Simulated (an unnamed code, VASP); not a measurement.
## One calculation of B2C, two programs

```xyz
6
Lattice="-1.3691 1.3691 5.8886 1.3691 -1.3691 5.8886 1.3691 1.3691 -5.8886" Properties=species:S:1:pos:R:3 pbc="T T T"
B     1.3691    0.0000    5.1247
B     1.3691    0.0000    0.7639
B     0.0000    0.0000    3.7081
B     0.0000    0.0000    8.0690
C     0.0000    0.0000    0.0000
C     0.0000    1.3691    2.9443
```

Alike in both runs: functional PBE; k mesh 16 × 16 × 16; occupations gaussian, width 0.1 eV; no spin polarisation.

The unnamed code relaxed the structure, and its values are those at the end. VASP's run is a single point on that final structure, the one shown.

```csv
,VASP,unnamed code
version,VASP 6.6.1,unnamed code
potentials or method,"VASP PAW PBE potentials, release 64 (B, C)","scalar-relativistic, plane waves, PAW"
plane-wave cutoff (eV),520,420
valence electrons in the cell,20,20
```

```tsv
	VASP	unnamed code	unnamed code less VASP
gap on the k mesh at the Fermi level (eV)	none	none	-
pressure (GPa)	0.2	0.0	-0.17
rms of the force components (eV/Å)	0.007	0.000	-0.0068
```

A gap of «none» marks a metal or a gap that the smearing closes. With one functional, cell and mesh, what is left measures potentials, basis and numerics.

How long it took:

|  | unnamed code | VASP |
| --- | --- | --- |
| wall time | 17 s | not given |
| run on | 3 threads | 1 core |
| processor | Intel Xeon at 2.7 GHz | AMD EPYC 7R13 (Zen 3) |
| launch command | `dft run input.yaml --threads 3 --pin off --max-ram 7680MiB --backend cpu --events-out ev --progress --plain --runs-dir out` | `mpirun -np 1 vasp_std > vasp.out` |

Each run was timed once on a shared host, so it is rough. The unnamed code's time covers its whole relaxation, of 4 steps. The unnamed code was a development build. These times show the scale of the cost.
